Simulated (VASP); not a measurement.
Set up this calculation in VASP 6.6.1, as the native input.

| Property | Result |
| --- | --- |
| Task | single point |
| Functional | BLYP |
| Potentials or basis | VASP PAW PBE potentials, release 64 (Os) |
| Cutoff | 520 eV |
| k mesh | 15 × 15 × 4 |
| Occupations | fermi-dirac, width 0.1 eV |
| Spin | no spin polarisation |
| Dipole correction | no |
| Further INCAR settings | ALGO = Normal; EDIFF = 1e-06; NBANDS = 24 |

The structure of Os lies in POSCAR:

```
Os
1.0
    2.6674935650      0.0000000000      0.0000000000
   -1.3337467825      2.3101171917      0.0000000000
    0.0000000000      0.0000000000      8.5519332263
Os
4
Direct
    0.0000000000      1.0000000000      0.0000000000
    1.0000000000      1.0000000000      0.5000000000
    0.3333333333      0.6666666667      0.2500000000
    0.6666666667      0.3333333333      0.7500000000
```

The input as run:

INCAR

```
  AGGAC = 1.0
  AGGAX = 1.0
  ALDAC = 0.0
  ALDAX = 1.0
  ALGO = Normal
  EDIFF = 1E-6
  ENCUT = 520
  GGA = B5
  ISIF = 2
  ISMEAR = -1
  LASPH = True
  LCHARG = False
  LREAL = False
  LWAVE = False
  NBANDS = 24
  NELM = 100
  PREC = Accurate
  SIGMA = 0.1
```

KPOINTS

```
k-points
0
Gamma
  15 15 4
```

Potentials or basis: VASP PAW PBE potentials, release 64 (Os).

Command:

```console
$ cat potpaw_PBE.64/Os/POTCAR > POTCAR
$ mpirun -np 1 vasp_std > vasp.out
```

It gave:

* Pressure: 64.4 GPa
* Band gap on the k mesh: zero (bands 16 and 17 overlap by 3.96 eV)

Caveat: the cell stands under pressure; the PAW data sets were made with another functional, which shifts forces and pressure a little; spin-orbit coupling is left out, which moves the levels of the heavy elements.

Run time: 2.4 min on 1 thread of AMD EPYC 7R13 (shared host), peak memory 0.22 GiB.
